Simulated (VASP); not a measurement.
# Ru (P6_3/mmc) in VASP: notebook, part 2 of 2

VASP 6.6.1. Earlier steps stand in the parts before.

## 3. Single point, PBEsol

This run uses another cell than the first one, of 13.33 Å³/atom.

INCAR reads:

```
SYSTEM = Ru
  PREC = Accurate
  ENCUT = 500
  EDIFF = 1E-6
  ISMEAR = -1
  SIGMA = 0.05
  LREAL = .False.
  LASPH = .True.
  NELM = 120
  ALGO = Normal
  ISIF = 2
  LWAVE = .False.
  LCHARG = .False.
  GGA = PS
  NBANDS = 21
  GGA_COMPAT = .False.
```

KPOINTS reads:

```
regular mesh
0
Gamma
  14 14 8
  0 0 0
```

POSCAR reads:

```
Ru
1.0
    2.6924888382      0.0000000000      0.0000000000
   -1.3462444191      2.3317637333      0.0000000000
    0.0000000000      0.0000000000      4.2473245902
Ru
2
Direct
    0.3333333333      0.6666666667      0.2500000000
    0.6666666667      0.3333333333      0.7500000000
```

Potentials or basis: VASP PAW PBE potentials, release 64 (Ru_pv).

On the command line:

```sh
cat potpaw_PBE.64/Ru_pv/POTCAR > POTCAR
mpirun -np 1 vasp_std > vasp.out
```

OUTCAR:

```text
SYSTEM = Ru
   PREC = Accurate
   ENCUT = 500
   EDIFF = 1E-6
   ISMEAR = -1
   LREAL = .False.
   LASPH = .True.
   NELM = 120
   ISIF = 2
   GGA = PS

 ion  position               nearest neighbor table
   1  0.333  0.667  0.250-   2 2.63   2 2.63   2 2.63   2 2.63   2 2.63   2 2.63
   2  0.667  0.333  0.750-   1 2.63   1 2.63   1 2.63   1 2.63   1 2.63   1 2.63

  LATTYP: Found a hexagonal cell.
 ALAT       =     2.6924888382
 C/A-ratio  =     1.5774715683

  Lattice vectors:

 A1 = (   2.6924888382,   0.0000000000,   0.0000000000)
 A2 = (  -1.3462444191,   2.3317637333,   0.0000000000)
 A3 = (   0.0000000000,   0.0000000000,   4.2473245902)

Analysis of symmetry for initial positions (statically):
=====================================================================
 Subroutine PRICEL returns:
 Original cell was already a primitive cell.

 Routine SETGRP: Setting up the symmetry group for a
 hexagonal supercell.

 Subroutine GETGRP returns: Found 24 space group operations
 (whereof 12 operations were pure point group operations)
 out of a pool of 24 trial point group operations.

The static configuration has the point symmetry D_3d.
 The point group associated with its full space group is D_6h.

Analysis of symmetry for dynamics (positions and initial velocities):
=====================================================================
 Subroutine PRICEL returns:
 Original cell was already a primitive cell.

 Routine SETGRP: Setting up the symmetry group for a
 hexagonal supercell.

 Subroutine GETGRP returns: Found 24 space group operations
 (whereof 12 operations were pure point group operations)
 out of a pool of 24 trial point group operations.

The dynamic configuration has the point symmetry D_3d.
 The point group associated with its full space group is D_6h.

 Subroutine INISYM returns: Found 24 space group operations
[... 104 lines left out ...]
   ISYM   =      2    0-nonsym 1-usesym 2-fastsym
   POTIM  = 0.5000    time-step for ionic-motion
   TEBEG  =    0.0;   TEEND  =   0.0 temperature during run
   PSTRESS=    0.0 pullay stress
   NELECT =      28.0000    total number of electrons
   NUPDOWN=      -1.0000    fix difference up-down
   EMIN   =  10.00;   EMAX   =-10.00  energy-range for DOS
   EFERMI =   0.00;   METHOD = LEGACY
   ISMEAR =    -1;   SIGMA  =   0.05  broadening in eV -4-tet -1-fermi 0-gaus
   EFERMI_NEDOS =   21; number of points for ismear=-14 and -15
   IALGO  =     38    algorithm
   IMIX   =      4    mixing-type and parameters
     AMIX     =   0.40;   BMIX     =  1.00
     AMIX_MAG =   1.60;   BMIX_MAG =  1.00
  volume/ion in A,a.u.               =      13.33        89.97
  Fermi-wavevector in a.u.,A,eV,Ry     =   1.663960  3.144428 37.671304  2.768763
  Thomas-Fermi vector in A             =   2.750587
   LORBIT       =      0    0 simple, 1 ext, 2 COOP (PROOUT), +10 PAW based schemes
   GGA     = PS    functional components
   LHFCALC =     F    Hartree Fock is set to
   AEXX    =    0.0000 exact exchange contribution
   IVDW    =     0    specifies the selected vdW correction
   LEPSILON=     F    determine dielectric tensor
   LRPA    =     F    only Hartree local field effects (RPA)
 non-spin polarized calculation
  energy-cutoff  :      500.00
  volume of cell :       26.67
 maximum number of plane-waves:       695
 NGX is ok and might be reduce to    20

 number of electron      27.9999997 magnetization

 Free energy of the ion-electron system (eV)
  ---------------------------------------------------
  ext. energy  EPLUGINS =         0.00000000
  ---------------------------------------------------
  free energy    TOTEN  =       -20.34442718 eV

  energy without entropy =      -20.32832228  energy(sigma->0) =      -20.33637473

 E-fermi :  13.0276     XC(G=0): -14.3935

 val. band max:       13.0200788168   @ k =   0.0000   0.0000   0.3750
 cond. band min:      13.0280533618   @ k =   0.4286   0.0714   0.2500
 fundamental gap:      0.0079745450
 Fermi energy:        13.0276162550

 k-point     1 :       0.0000    0.0000    0.0000
  band No.  band energies     occupation
      1     -30.6493      2.00000
      2     -29.6477      2.00000
      3     -29.6477      2.00000
      4     -29.4638      2.00000
      5     -29.4638      2.00000
      6     -29.4205      2.00000
[... 565 lines left out ...]
     20      23.2869      0.00000
     21      23.2875      0.00000

 [... further k-points ...]
[... 5 lines left out ...]
  --------------------------------------------------------------------------------------
  -------------------------------------------------------------------------------------
  Total       -0.0320081     -0.0320081     -0.0351277     -0.0000000      0.0000000      0.0000000
  in kB       -1.9231670     -1.9231670     -2.1106022     -0.0000000      0.0000000      0.0000000
  external PRESSURE =      -1.9856454 kB  Pullay stress =       0.0000000 kB

 VOLUME and BASIS-vectors are now :
 -----------------------------------------------------------------------------
  energy-cutoff  :      500.00
  volume of cell :       26.67
      direct lattice vectors                 reciprocal lattice vectors
     2.692488838  0.000000000  0.000000000     0.371403582  0.214429958  0.000000000
    -1.346244419  2.331763733  0.000000000     0.000000000  0.428859917  0.000000000
     0.000000000  0.000000000  4.247324590     0.000000000  0.000000000  0.235442331

 POSITION                                       TOTAL-FORCE (eV/Angst)
 -----------------------------------------------------------------------------------
     -0.00000      1.55451      1.06183         0.000000     -0.000000      0.000000
      1.34624      0.77725      3.18549        -0.000000      0.000000      0.000000
 -----------------------------------------------------------------------------------
    total drift:                               -0.000000      0.000000     -0.000000

  FREE ENERGIE OF THE ION-ELECTRON SYSTEM (eV)
  ---------------------------------------------------
  free  energy   TOTEN  =       -20.3444271840 eV

  energy  without entropy=      -20.3283222761  energy(sigma->0) =      -20.33637473
```

OSZICAR:

```text
N       E                     dE             d eps       ncg     rms          rms(c)
DAV:   1     0.278067343521E+03    0.27807E+03   -0.17246E+04  5072   0.145E+03
DAV:   2    -0.162492010425E+02   -0.29432E+03   -0.28538E+03  5165   0.438E+02
DAV:   3    -0.218953234142E+02   -0.56461E+01   -0.56113E+01  5940   0.679E+01
DAV:   4    -0.219366139909E+02   -0.41291E-01   -0.41236E-01  6286   0.557E+00
DAV:   5    -0.219371593493E+02   -0.54536E-03   -0.54177E-03  5728   0.551E-01    0.201E+01
DAV:   6    -0.204460075173E+02    0.14912E+01   -0.33086E+00  5840   0.177E+01    0.524E+00
DAV:   7    -0.203553079942E+02    0.90700E-01   -0.60662E-01  5805   0.551E+00    0.940E-01
DAV:   8    -0.203462859700E+02    0.90220E-02   -0.17406E-02  5470   0.117E+00    0.486E-01
DAV:   9    -0.203444150176E+02    0.18710E-02   -0.18585E-03  5745   0.473E-01    0.337E-02
DAV:  10    -0.203444279805E+02   -0.12963E-04   -0.76030E-05  5705   0.897E-02    0.202E-02
DAV:  11    -0.203444271840E+02    0.79656E-06   -0.61770E-06  5645   0.239E-02
   1 F= -.20344427E+02 E0= -.20336375E+02  d E =-.161049E-01
```

Run time: 37 s. Hardware: 1 thread of Intel Xeon (Emerald Rapids), shared host; peak memory 0.17 GiB.

Results:

- Free energy: -20.3444 eV
- Pressure: -0.2 GPa
- Band gap on the k mesh: zero (bands 14 and 15 overlap by 3.25 eV)

Caveat: the PAW data sets were made with another functional, which shifts forces and pressure a little.
